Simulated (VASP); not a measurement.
A run of VASP 6.6.1:

Contents of INCAR:

```
SYSTEM = P
ALGO = Normal ; DIPOL = 0.5 0.5 0.341
EDIFF = 1E-6 ; ENCUT = 400
GGA = PE ; GGA_COMPAT = .False.
IDIPOL = 3 ; ISIF = 2
ISMEAR = 0 ; LASPH = .True.
LCHARG = .False. ; LDIPOL = .True.
LORBIT = 11 ; LORBMOM = .True.
LREAL = .False. ; LSORBIT = .True.
LWAVE = .False. ; MAGMOM = 0 0 0 0 0 0 0 0 0 0 0 0
NBANDS = 34 ; NELM = 200
NELMDL = -8 ; PREC = Accurate
SIGMA = 0.01
```

Contents of KPOINTS:

```
k-points
0
Gamma
  4 6 1
  0 0 0
```

POSCAR

```
P
1.0
    4.6274954316      0.0000000000      0.0000000000
    0.0000000000      3.2918635005      0.0000000000
    0.0000000000      0.0000000000     27.8195791164
P
4
Direct
    0.0912379300      0.0000000000      0.3789328423
    0.4087620700      0.5000000000      0.3789328423
    0.5912379300      0.5000000000      0.3040393882
    0.9087620700      0.0000000000      0.3040393882
```

Potentials or basis: VASP PAW PBE potentials, release 64 (P).

The run is started by

```sh
$ cat potpaw_PBE.64/P/POTCAR > POTCAR
$ mpirun -np 1 vasp_ncl > vasp.out
```

Hardware: 1 thread of Intel Xeon 8259CL, on a shared host.

**Question.** Estimate the wall time of this run.

**Answer.** It took 9.4 min on 1 thread of Intel Xeon 8259CL, with other jobs on the host, peak memory 0.9 GiB. Counts: scf iterations 27, k points 12.
